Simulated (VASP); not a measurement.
# CaO (Fm-3m) in VASP: a series of runs

The runs below take CaO through single point, relaxation of cell and atoms, with r2SCAN.

All numbers are computed with VASP 6.6.1; they aren't measurements. Logs are shortened: lines on timing, memory, paths and dates and some standing lists are left out, and cuts for length are marked.

### 1 The cell of the first run

The structure is cubic, space group Fm-3m (No. 225). Conventional cell: a = 4.795 Å, b = 4.795 Å, c = 4.795 Å, α = 90.00°, β = 90.00°, γ = 90.00°. Within 3.2 Å of Ca (site symmetry m-3m) lie 6 O at 2.40 Å. Within 3.2 Å of O (site symmetry m-3m) lie 6 Ca at 2.40 Å.

### 2 Single point, r2SCAN

File POSCAR:

```
CaO
1.0
    0.0000000000      2.3975501144      2.3975501144
    2.3975501144      0.0000000000      2.3975501144
    2.3975501144      2.3975501144      0.0000000000
Ca O
1 1
Direct
    0.0000000000      0.0000000000      0.0000000000
    0.5000000000      0.5000000000      0.5000000000
```

File INCAR.step1:

```
SYSTEM = CaO
ALGO = Normal ; EDIFF = 1E-5
ENCUT = 1480 ; GGA = PE
GGA_COMPAT = .False. ; ISMEAR = -1
LASPH = .True. ; LCHARG = .False.
LREAL = .False. ; LWAVE = .True.
NBANDS = 15 ; NELM = 120
PREC = Accurate ; SIGMA = 0.02
```

File INCAR.step2:

```
SYSTEM = CaO
ALGO = Normal ; EDIFF = 1E-6
ENCUT = 1480 ; GGA_COMPAT = .False.
ISIF = 2 ; ISMEAR = -1
ISTART = 1 ; LASPH = .True.
LCHARG = .True. ; LELF = .True.
LMIXTAU = .True. ; LREAL = .False.
LVHAR = .True. ; LWAVE = .False.
METAGGA = R2SCAN ; NBANDS = 15
NELM = 120 ; PREC = Accurate
SIGMA = 0.02
```

File KPOINTS:

```
k-points
0
Gamma
  8 8 8
  0 0 0
```

Potentials or basis: VASP PAW PBE potentials, release 64 (Ca_sv, O_h).

Started as:

```
cat potpaw_PBE.64/Ca_sv/POTCAR potpaw_PBE.64/O_h/POTCAR > POTCAR
cp INCAR.step1 INCAR
mpirun -np 1 vasp_std > vasp.out
cp INCAR.step2 INCAR
mpirun -np 1 vasp_std > vasp.out
```

OUTCAR:

```text
SYSTEM = CaO
   EDIFF = 1E-6
   ENCUT = 1480
   ISIF = 2
   ISMEAR = -1
   ISTART = 1
   LASPH = .True.
   LREAL = .False.
   METAGGA = R2SCAN
   NELM = 120
   PREC = Accurate

 ion  position               nearest neighbor table
   1  0.000  0.000  0.000-
   2  0.500  0.500  0.500-

  LATTYP: Found a face centered cubic cell.
 ALAT       =     4.7951002288

  Lattice vectors:

 A1 = (   0.0000000000,   2.3975501144,   2.3975501144)
 A2 = (   2.3975501144,   0.0000000000,   2.3975501144)
 A3 = (   2.3975501144,   2.3975501144,   0.0000000000)

Analysis of symmetry for initial positions (statically):
=====================================================================
 Subroutine PRICEL returns:
 Original cell was already a primitive cell.

 Routine SETGRP: Setting up the symmetry group for a
 face centered cubic supercell.

 Subroutine GETGRP returns: Found 48 space group operations
 (whereof 48 operations were pure point group operations)
 out of a pool of 48 trial point group operations.

The static configuration has the point symmetry O_h .

Analysis of symmetry for dynamics (positions and initial velocities):
=====================================================================
 Subroutine PRICEL returns:
 Original cell was already a primitive cell.

 Routine SETGRP: Setting up the symmetry group for a
 face centered cubic supercell.

 Subroutine GETGRP returns: Found 48 space group operations
 (whereof 48 operations were pure point group operations)
 out of a pool of 48 trial point group operations.

The dynamic configuration has the point symmetry O_h .

 Subroutine INISYM returns: Found 48 space group operations
 (whereof 48 operations are pure point group operations),
 and found     1 'primitive' translations

----------------------------------------------------------------------------------------

                                     Primitive cell

  volume of cell :      27.5634

  direct lattice vectors                    reciprocal lattice vectors
     0.000000000  2.397550114  2.397550114    -0.208546214  0.208546214  0.208546214
     2.397550114  0.000000000  2.397550114     0.208546214 -0.208546214  0.208546214
     2.397550114  2.397550114  0.000000000     0.208546214  0.208546214 -0.208546214

  length of vectors
     3.390647888  3.390647888  3.390647888     0.361212639  0.361212639  0.361212639

  position of ions in fractional coordinates (direct lattice)
     0.000000000  0.000000000  0.000000000
     0.500000000  0.500000000  0.500000000

  ion indices of the primitive-cell ions
[... 86 lines left out ...]
   NELECT =      16.0000    total number of electrons
   NUPDOWN=      -1.0000    fix difference up-down
   EMIN   =  10.00;   EMAX   =-10.00  energy-range for DOS
   EFERMI =   0.00;   METHOD = LEGACY
   ISMEAR =    -1;   SIGMA  =   0.02  broadening in eV -4-tet -1-fermi 0-gaus
   EFERMI_NEDOS =   21; number of points for ismear=-14 and -15
   IALGO  =     38    algorithm
   IMIX   =      4    mixing-type and parameters
     AMIX     =   0.40;   BMIX     =  1.00
     AMIX_MAG =   1.60;   BMIX_MAG =  1.00
  volume/ion in A,a.u.               =      13.78        93.00
  Fermi-wavevector in a.u.,A,eV,Ry     =   1.365643  2.580691 25.374598  1.864980
  Thomas-Fermi vector in A             =   2.491853
   LORBIT       =      0    0 simple, 1 ext, 2 COOP (PROOUT), +10 PAW based schemes
   METAGGA = R2SCAN    functional components
   LHFCALC =     F    Hartree Fock is set to
   AEXX    =    0.0000 exact exchange contribution
   IVDW    =     0    specifies the selected vdW correction
   LEPSILON=     F    determine dielectric tensor
   LRPA    =     F    only Hartree local field effects (RPA)
 non-spin polarized calculation
  energy-cutoff  :     1480.00
  volume of cell :       27.56
 maximum number of plane-waves:      3591
 NGX is ok and might be reduce to    48

 number of electron      16.0000000 magnetization

 Free energy of the ion-electron system (eV)
  ---------------------------------------------------
  ext. energy  EPLUGINS =         0.00000000
  ---------------------------------------------------
  free energy    TOTEN  =       -19.46691717 eV

  energy without entropy =      -19.46691717  energy(sigma->0) =      -19.46691717

 E-fermi :   2.8799     XC(G=0): -11.1140

 val. band max:        2.3302547772   @ k =   0.0000   0.0000   0.0000
 cond. band min:       6.5223644479   @ k =   0.5000   0.5000   0.0000
 fundamental gap:      4.1921096707
 Fermi energy:         2.8799021503

 k-point     1 :       0.0000    0.0000    0.0000
  band No.  band energies     occupation
      1     -36.6938      2.00000
      2     -16.5806      2.00000
      3     -16.5806      2.00000
      4     -16.5806      2.00000
      5     -14.1561      2.00000
      6       2.3303      2.00000
      7       2.3303      2.00000
      8       2.3303      2.00000
      9       7.8185      0.00000
     10       9.2058      0.00000
     11       9.2058      0.00000
     12       9.2058      0.00000
     13      10.8150      0.00000
     14      10.8150      0.00000
[... 401 lines left out ...]
      2     -17.5660      2.00000
      3     -16.8211      2.00000
      4     -16.7072      2.00000
      5     -13.1567      2.00000
      6       0.2960      2.00000
      7       1.2064      2.00000
      8       1.2690      2.00000
      9       9.7412      0.00000
     10       9.8316      0.00000
     11      11.8270      0.00000
     12      12.0590      0.00000
     13      13.3658      0.00000
     14      15.1368      0.00000
     15      17.3015      0.00000

 [... further k-points ...]

------------------------ aborting loop because EDIFF is reached ----------------------------------------

  FORCE on cell =-STRESS in cart. coord.  units (eV):
  Direction    XX          YY          ZZ          XY          YZ          ZX
  --------------------------------------------------------------------------------------
  -------------------------------------------------------------------------------------
  Total        0.1666082      0.1666082      0.1666082      0.0000000      0.0000000     -0.0000000
  in kB        9.6844279      9.6844279      9.6844279      0.0000000      0.0000000     -0.0000000
  external PRESSURE =       9.6844279 kB  Pullay stress =       0.0000000 kB

 VOLUME and BASIS-vectors are now :
 -----------------------------------------------------------------------------
  energy-cutoff  :     1480.00
  volume of cell :       27.56
      direct lattice vectors                 reciprocal lattice vectors
     0.000000000  2.397550114  2.397550114    -0.208546214  0.208546214  0.208546214
     2.397550114  0.000000000  2.397550114     0.208546214 -0.208546214  0.208546214
     2.397550114  2.397550114  0.000000000     0.208546214  0.208546214 -0.208546214

 POSITION                                       TOTAL-FORCE (eV/Angst)
 -----------------------------------------------------------------------------------
      0.00000      0.00000      0.00000         0.000000      0.000000     -0.000000
      2.39755      2.39755      2.39755        -0.000000     -0.000000      0.000000
 -----------------------------------------------------------------------------------
    total drift:                               -0.000000     -0.000000     -0.000000

  FREE ENERGIE OF THE ION-ELECTRON SYSTEM (eV)
  ---------------------------------------------------
  free  energy   TOTEN  =       -19.4669171741 eV

  energy  without entropy=      -19.4669171741  energy(sigma->0) =      -19.46691717
```

OUTCAR.step1:

```text
SYSTEM = CaO
   EDIFF = 1E-5
   ENCUT = 1480
   GGA = PE
   ISMEAR = -1
   LASPH = .True.
   LREAL = .False.
[... 652 lines left out ...]
      0.00000      0.00000      0.00000        -0.000000      0.000000      0.000000
      2.39755      2.39755      2.39755         0.000000     -0.000000     -0.000000
 -----------------------------------------------------------------------------------
    total drift:                               -0.000000     -0.000000     -0.000000

  FREE ENERGIE OF THE ION-ELECTRON SYSTEM (eV)
  ---------------------------------------------------
  free  energy   TOTEN  =       -12.8050817020 eV

  energy  without entropy=      -12.8050817020  energy(sigma->0) =      -12.80508170
```

OSZICAR.step1:

```text
N       E                     dE             d eps       ncg     rms          rms(c)
DAV:   1     0.206166998215E+03    0.20617E+03   -0.15547E+04   870   0.245E+03
DAV:   2     0.422834522416E+01   -0.20194E+03   -0.18719E+03  1003   0.442E+02
DAV:   3    -0.138468691771E+02   -0.18075E+02   -0.17368E+02  1139   0.110E+02
DAV:   4    -0.144974733165E+02   -0.65060E+00   -0.64997E+00  1128   0.195E+01
DAV:   5    -0.145048986787E+02   -0.74254E-02   -0.74219E-02  1090   0.226E+00    0.873E+00
DAV:   6    -0.128741121493E+02    0.16308E+01   -0.49169E+00  1153   0.219E+01    0.368E+00
DAV:   7    -0.128085183474E+02    0.65594E-01   -0.43567E-01   954   0.734E+00    0.183E+00
DAV:   8    -0.128068255140E+02    0.16928E-02   -0.98919E-02  1150   0.358E+00    0.531E-01
DAV:   9    -0.128044078347E+02    0.24177E-02   -0.65255E-03   919   0.722E-01    0.132E-01
DAV:  10    -0.128051038408E+02   -0.69601E-03   -0.92371E-04  1059   0.307E-01    0.463E-02
DAV:  11    -0.128050811238E+02    0.22717E-04   -0.60126E-05  1290   0.947E-02    0.865E-03
DAV:  12    -0.128050817020E+02   -0.57821E-06   -0.85864E-06   771   0.344E-02
   1 F= -.12805082E+02 E0= -.12805082E+02  d E =-.159671E-11
```

It took 2.4 min on 1 thread of Intel Xeon 6975P-C (Granite Rapids), shared host; peak memory 0.41 GiB.

What came out:

```yaml
Free_energy: -19.4669 eV
Pressure: 1.0 GPa
Band_gap_on_the_k_mesh: 4.19 eV (least direct gap 4.56 eV)
```

Caveat: the PAW data sets were made with another functional, which shifts forces and pressure a little.

### 3 Relaxation of cell and atoms, r2SCAN

This run uses another cell than the first one, of 14.09 Å³/atom.

File POSCAR:

```
CaO
1.0
    0.0000000000      2.4151779043      2.4151779043
    2.4151779043      0.0000000000      2.4151779043
    2.4151779043      2.4151779043      0.0000000000
Ca O
1 1
Direct
    0.0000000000      0.0000000000      0.0000000000
    0.5000000000      0.5000000000      0.5000000000
```

File INCAR.step1:

```
PREC = Accurate
ENCUT = 600
ISMEAR = -1
SIGMA = 0.02
LREAL = F
LASPH = T
NELM = 80
GGA = PE
ALGO = Normal
EDIFF = 1E-4
LWAVE = T
LCHARG = F
```

File INCAR.step2:

```
PREC = Accurate
ENCUT = 600
EDIFF = 1E-7
ISMEAR = -1
SIGMA = 0.02
LREAL = F
LASPH = T
NELM = 80
ALGO = Normal
ISIF = 3
LWAVE = F
LCHARG = F
METAGGA = R2SCAN
LMIXTAU = T
IBRION = 2
NSW = 80
EDIFFG = -0.005
ISTART = 1
```

File KPOINTS:

```
Automatic mesh
0
Gamma
  8 8 8
```

Potentials or basis: VASP PAW PBE potentials, release 64 (Ca_sv, O).

Started as:

```
cat potpaw_PBE.64/Ca_sv/POTCAR potpaw_PBE.64/O/POTCAR > POTCAR
cp INCAR.step1 INCAR
mpirun -np 1 vasp_std > vasp.out
cp INCAR.step2 INCAR
mpirun -np 1 vasp_std > vasp.out
```

OUTCAR:

```text
PREC = Accurate
   ENCUT = 600
   EDIFF = 1E-7
   ISMEAR = -1
   LREAL = F
   LASPH = T
   NELM = 80
   ISIF = 3
   METAGGA = R2SCAN
   IBRION = 2
   NSW = 80
   EDIFFG = -0.005
   ISTART = 1

 ion  position               nearest neighbor table
   1  0.000  0.000  0.000-   2 2.42   2 2.42   2 2.42   2 2.42   2 2.42   2 2.42
   2  0.500  0.500  0.500-   1 2.42   1 2.42   1 2.42   1 2.42   1 2.42   1 2.42

  LATTYP: Found a face centered cubic cell.
 ALAT       =     4.8303558086

  Lattice vectors:

 A1 = (   0.0000000000,   2.4151779043,   2.4151779043)
 A2 = (   2.4151779043,   0.0000000000,   2.4151779043)
 A3 = (   2.4151779043,   2.4151779043,   0.0000000000)

Analysis of symmetry for initial positions (statically):
[... 267 lines left out ...]
      4     -16.9403      2.00000
      5     -14.4627      2.00000
      6       2.0104      2.00000
      7       2.0104      2.00000
      8       2.0104      2.00000
      9       7.4334      0.00000
     10       8.8628      0.00000
     11       8.8628      0.00000
     12       8.8628      0.00000
[... 331 lines left out ...]
 k-point    24 :      -0.3750    0.2500    0.1250
  band No.  band energies     occupation
      1     -36.9312      2.00000
      2     -17.8952      2.00000
      3     -17.1747      2.00000
      4     -17.0637      2.00000
      5     -13.4890      2.00000
      6      -0.0134      2.00000
      7       0.8928      2.00000
      8       0.9591      2.00000
      9       9.3884      0.00000
     10       9.4770      0.00000
     11      11.4592      0.00000
     12      11.6774      0.00000

 [... further k-points ...]

------------------------ aborting loop because EDIFF is reached ----------------------------------------

  FORCE on cell =-STRESS in cart. coord.  units (eV):
  Direction    XX          YY          ZZ          XY          YZ          ZX
  --------------------------------------------------------------------------------------
  -------------------------------------------------------------------------------------
  Total        0.0014347      0.0014347      0.0014347      0.0000000      0.0000000      0.0000000
  in kB        0.0827596      0.0827596      0.0827596      0.0000000      0.0000000      0.0000000
  external PRESSURE =       0.0827596 kB  Pullay stress =       0.0000000 kB
[... 17 lines left out ...]
  FREE ENERGIE OF THE ION-ELECTRON SYSTEM (eV)
  ---------------------------------------------------
  free  energy   TOTEN  =       -19.4583687577 eV

  energy  without entropy=      -19.4583687577  energy(sigma->0) =      -19.45836876

 reached required accuracy - stopping structural energy minimisation
```

OUTCAR.step1:

```text
PREC = Accurate
   ENCUT = 600
   ISMEAR = -1
   LREAL = F
   LASPH = T
   NELM = 80
[... 578 lines left out ...]
 -----------------------------------------------------------------------------------
      0.00000      0.00000      0.00000         0.000000      0.000000      0.000000
      2.41518      2.41518      2.41518        -0.000000     -0.000000     -0.000000
 -----------------------------------------------------------------------------------
    total drift:                                0.000000      0.000000      0.000000

  FREE ENERGIE OF THE ION-ELECTRON SYSTEM (eV)
  ---------------------------------------------------
  free  energy   TOTEN  =       -12.8075741021 eV

  energy  without entropy=      -12.8075741020  energy(sigma->0) =      -12.80757410
```

OSZICAR.step1:

```text
N       E                     dE             d eps       ncg     rms          rms(c)
DAV:   1     0.145259014829E+03    0.14526E+03   -0.94329E+03   696   0.152E+03
DAV:   2    -0.666719029156E+01   -0.15193E+03   -0.14396E+03   820   0.358E+02
DAV:   3    -0.142350804130E+02   -0.75679E+01   -0.75093E+01   856   0.818E+01
DAV:   4    -0.145116218085E+02   -0.27654E+00   -0.27610E+00  1016   0.138E+01
DAV:   5    -0.145165960173E+02   -0.49742E-02   -0.49738E-02   856   0.188E+00    0.856E+00
DAV:   6    -0.128518310051E+02    0.16648E+01   -0.87996E+00   808   0.275E+01    0.367E+00
DAV:   7    -0.128081999113E+02    0.43631E-01   -0.73301E-01   928   0.842E+00    0.175E+00
DAV:   8    -0.128090999414E+02   -0.90003E-03   -0.83880E-02   760   0.332E+00    0.436E-01
DAV:   9    -0.128070691860E+02    0.20308E-02   -0.25630E-02   880   0.130E+00    0.139E-01
DAV:  10    -0.128075257012E+02   -0.45652E-03   -0.23154E-03   768   0.490E-01    0.269E-02
DAV:  11    -0.128075741021E+02   -0.48401E-04   -0.38128E-04   968   0.162E-01
   1 F= -.12807574E+02 E0= -.12807574E+02  d E =-.162165E-10
```

Wall time 4 min (1 thread of Oxide Virtual Turin-like, shared host); peak memory 0.15 GiB.

What came out:

| Item | Value |
| --- | --- |
| Free energy | -19.4584 eV |
| Relaxed volume | 13.89 Å³/atom |
| Relaxed cell | a = 3.399 Å, b = 3.399 Å, c = 3.399 Å, α = 60.00°, β = 60.00°, γ = 60.00° |
| Space group after relaxing (to 0.1 Å) | Fm-3m (No. 225) |
| Energy gained by relaxing | 1.0 meV/atom |
| Ionic steps | 3 |
| Pressure after relaxing | 0.0 GPa |
| Band gap on the k mesh | 4.19 eV (least direct gap 4.56 eV) |

Step by step:
```
step  energy change (eV)  largest force (eV/Å)  pressure (GPa)  volume (Å³)
   1              0.0000                0.0000           -1.61        28.18
   2             -0.0016                0.0000            0.74        27.60
   3             -0.0020                0.0000            0.01        27.78
```

Final structure:
```
Ca O
1.0
     0.00000    2.40369    2.40369
     2.40369    0.00000    2.40369
     2.40369    2.40369    0.00000
Ca O
1 1
Direct
  0.00000 0.00000 0.00000
  0.50000 0.50000 0.50000
```

Caveat: the PAW data sets were made with another functional, which shifts forces and pressure a little.
